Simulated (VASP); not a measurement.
Here is a VASP 6.6.1 calculation.

File INCAR:

```
PREC = Accurate ; ENCUT = 520
EDIFF = 1E-6 ; ISMEAR = -1
SIGMA = 0.02 ; LREAL = F
LASPH = T ; NELM = 100
ALGO = Normal ; ISIF = 2
LWAVE = F ; LCHARG = F
GGA = PE ; NBANDS = 21
```

File KPOINTS:

```
regular mesh
0
Gamma
  6 6 4
```

The input POSCAR:

```
Mg3BiSb
1.0
    4.6067364144      0.0000000000      0.0000000000
   -2.3033682072      3.9895507634      0.0000000000
    0.0000000000      0.0000000000      7.2753083229
Mg Sb Bi
3 1 1
Direct
    0.0000000000      0.0000000000      0.0056903619
    0.3333333333      0.6666666667      0.3652097294
    0.6666666667      0.3333333333      0.6252014709
    0.6666666667      0.3333333333      0.2248053947
    0.3333333333      0.6666666667      0.7790930431
```

Potentials or basis: VASP PAW PBE potentials, release 64 (Mg, Sb, Bi_d).

The run is started by

```sh
$ cat potpaw_PBE.64/Mg/POTCAR potpaw_PBE.64/Sb/POTCAR potpaw_PBE.64/Bi_d/POTCAR > POTCAR
$ mpirun -np 1 vasp_std > vasp.out
```

(1) Predict the band gap on the k mesh.

(2) Predict the pressure.

(3) Estimate the largest force.

Results:

(1) 0.18 eV (least direct gap 0.50 eV).

(2) 1.3 GPa.

(3) 0.081 eV/Å.

Caveat: spin-orbit coupling is left out, which moves the levels of the heavy elements.

Run time: the PBE single point behind this (5 atoms in its input) took 65 s (wall time) on one MPI rank of virtual AMD Turin. The host was shared with other jobs, which can slow a run.
